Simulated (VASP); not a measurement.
Crystal: B.

```xyz
12
Lattice="2.4540 1.4168 4.1890 -2.4540 1.4168 4.1890 0.0000 -2.8336 4.1890" Properties=species:S:1:pos:R:3 pbc="T T T"
B    -1.5875    0.9165    2.8406
B     0.0000   -1.8331    2.8406
B     1.5875    0.9165    2.8406
B     1.5875   -0.9165    9.7264
B    -1.5875   -0.9165    9.7264
B     0.0000    1.8331    9.7264
B    -1.0103    0.5833    4.4969
B     0.0000   -1.1666    4.4969
B     1.0103    0.5833    4.4969
B     1.0103   -0.5833    8.0701
B    -1.0103   -0.5833    8.0701
B     0.0000    1.1666    8.0701
```

| Quantity | Value |
| --- | --- |
| Program | VASP 6.6.1 |
| Task | relaxation of cell and atoms |
| Functional | PBE |
| Potentials or basis | VASP PAW PBE potentials, release 64 (B) |
| Cutoff | 600 eV |
| k mesh | 8 × 8 × 8 |
| Occupations | fermi-dirac, width 0.05 eV |
| Spin | no spin polarisation |

At the start: pressure -0.3 GPa; volume 7.28 Å³/atom.

Task: How do energy, volume and symmetry change on relaxing?

Result: Over 9 steps the energy falls by 4.1 meV/atom and the volume is 7.24 Å³/atom (-0.5 %); space group R-3m (No. 166, to 0.1 Å) before and after.

The path:
| step | energy change (eV) | largest force (eV/Å) | pressure (GPa) | volume (Å³) |
| --- | --- | --- | --- | --- |
| 1 | 0.0000 | 0.8649 | -0.28 | 87.39 |
| 2 | 0.0592 | 1.4334 | -1.30 | 87.23 |
| 3 | -0.0472 | 0.0790 | -0.94 | 87.32 |
| 4 | -0.0494 | 0.0472 | 0.26 | 86.84 |
| 5 | -0.0496 | 0.0283 | 0.01 | 86.94 |
| 6 | -0.0497 | 0.0107 | -0.02 | 86.92 |
| 7 | -0.0497 | 0.0109 | -0.02 | 86.92 |
| 8 | -0.0497 | 0.0079 | 0.00 | 86.91 |
| 9 | -0.0497 | 0.0029 | 0.00 | 86.91 |

Final structure:
```cif
data_structure
_symmetry_space_group_name_H-M 'P 1'
_symmetry_Int_Tables_number 1
_cell_length_a 5.0485
_cell_length_b 5.0485
_cell_length_c 5.0485
_cell_angle_alpha 58.049
_cell_angle_beta 58.049
_cell_angle_gamma 58.049
_cell_volume 86.91
loop_
_atom_site_label
_atom_site_type_symbol
_atom_site_fract_x
_atom_site_fract_y
_atom_site_fract_z
_atom_site_occupancy
B1 B 0.01029 0.65401 0.01029 1
B2 B 0.01029 0.01029 0.65401 1
B3 B 0.65401 0.01029 0.01029 1
B4 B 0.98971 0.34599 0.98971 1
B5 B 0.34599 0.98971 0.98971 1
B6 B 0.98971 0.98971 0.34599 1
B7 B 0.22110 0.63051 0.22110 1
B8 B 0.22110 0.22110 0.63051 1
B9 B 0.63051 0.22110 0.22110 1
B10 B 0.77890 0.36949 0.77890 1
B11 B 0.36949 0.77890 0.77890 1
B12 B 0.77890 0.77890 0.36949 1
```

The PBE cell relaxation behind this (12 atoms in its input) needed 7.8 min of wall time on one MPI rank of AMD EPYC 9R45 (Zen 5). Command: `mpirun -np 1 vasp_std > vasp.out`. The host was shared, so the time is rough.
